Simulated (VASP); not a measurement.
Set up this calculation in VASP 6.6.1, as the native input.

- Task: single point
- Functional: PBE
- Potentials or basis: VASP PAW PBE potentials, release 64 (Sb, Se)
- Cutoff: 500 eV
- k mesh: 6 × 6 × 1
- Occupations: gaussian, width 0.1 eV
- Spin: no spin polarisation
- Dipole correction: no
- Further INCAR settings: ALGO = Normal; EDIFF = 1e-06; NBANDS = 29

The structure of Sb2Se5 lies in POSCAR:

```
Sb2Se5
1.0
    4.0028113951      0.0000000000      0.0000000000
   -2.0014056976      3.4665363547      0.0000000000
    0.0000000000      0.0000000000     15.4503888825
Sb Se
2 5
Direct
    0.6666666667      0.3333333333      0.8759533105
    0.3333333333      0.6666666667      0.1240466895
    0.0000000000      0.0000000000      0.4291202760
    0.0000000000      0.0000000000      0.5708797240
    0.3333333333      0.6666666667      0.7740523458
    0.6666666667      0.3333333333      0.2259476542
    0.0000000000      0.0000000000      0.0000000000
```

The input as run:

INCAR

```
SYSTEM = Sb2Se5
PREC = Accurate
ENCUT = 500
EDIFF = 1E-6
ISMEAR = 0
SIGMA = 0.1
LREAL = .False.
LASPH = .True.
NELM = 120
ALGO = Normal
ISIF = 2
LWAVE = .False.
LCHARG = .True.
GGA = PE
LELF = .True.
LVHAR = .True.
NBANDS = 29
GGA_COMPAT = .False.
```

KPOINTS

```
Automatic mesh
0
Gamma
  6 6 1
  0 0 0
```

Potentials or basis: VASP PAW PBE potentials, release 64 (Sb, Se).

Launch:

```console
$ cat potpaw_PBE.64/Sb/POTCAR potpaw_PBE.64/Se/POTCAR > POTCAR
$ mpirun -np 1 vasp_std > vasp.out
```

Results of the run:

The pressure is 0.0 GPa and the largest force is 0.122 eV/Å. The band gap on the k mesh is zero (bands 20 and 21 overlap by 0.91 eV).

Caveat: the k points lie up to 0.41 Å⁻¹ apart, too coarse for converged energies and pressures of a metal; spin-orbit coupling is left out, which moves the levels of the heavy elements; this functional lacks dispersion, which binds layers or chains, so the pressure and a relaxed spacing across them are unreliable.

It took 47 s on 1 thread of Intel Xeon 8481C, on a shared host, peak memory 0.32 GiB.
